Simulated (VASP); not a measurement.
Crystal: SiGe.

```
Si Ge
1.0
     5.55000    0.00000    0.00000
     0.00000    5.55000    0.00000
     0.00000    0.00000    5.55000
Si Ge
4 4
Direct
  0.00000 0.00000 0.00000
  0.00000 0.50000 0.50000
  0.25000 0.25000 0.25000
  0.75000 0.25000 0.75000
  0.50000 0.00000 0.50000
  0.50000 0.50000 0.00000
  0.25000 0.75000 0.75000
  0.75000 0.75000 0.25000
```

```yaml
Program: VASP 6.6.1
Task: relaxation of volume and atoms at fixed shape
Functional: PBEsol
Potentials_or_basis: VASP PAW PBE potentials, release 64 (Si, Ge_d)
Cutoff: 600 eV
k_mesh: 6 × 6 × 6
Occupations: gaussian, width 0.02 eV
Spin: no spin polarisation
```

At the start: pressure -0.2 GPa; volume 21.37 Å³/atom.

Task: How do energy, volume and symmetry change on relaxing?

Result: Over 5 steps the energy falls by 7.3 meV/atom and the volume is 21.29 Å³/atom (-0.4 %); space group P4_122 (No. 91, to 0.1 Å) before and after.

The path:
```tsv
step	energy change (eV)	largest force (eV/Å)	pressure (GPa)	volume (Å³)
1	0.0000	0.5020	-0.20	170.95
2	-0.0545	0.1252	-0.08	170.31
3	-0.0580	0.0155	0.11	170.08
4	-0.0580	0.0197	0.07	170.10
5	-0.0581	0.0049	0.01	170.34
```

Final structure:
```
CELL_PARAMETERS angstrom
5.54337 0.00000 0.00000
0.00000 5.54337 0.00000
0.00000 0.00000 5.54337
ATOMIC_POSITIONS crystal
Si 0.00000 0.00523 0.00000
Si 0.00000 0.49477 0.50000
Si 0.24477 0.25000 0.25000
Si 0.75523 0.25000 0.75000
Ge 0.50000 0.00566 0.50000
Ge 0.50000 0.49434 0.00000
Ge 0.24434 0.75000 0.75000
Ge 0.75566 0.75000 0.25000
```

Caveat: the PAW data sets were made with another functional, which shifts forces and pressure a little.

Time and hardware: the PBEsol cell relaxation behind this (8 atoms in its input) took 18 min (wall time) on one MPI rank of virtual AMD Turin. Launch command: `mpirun -np 1 vasp_std > vasp.out`. The host was shared with other jobs, which can slow a run.
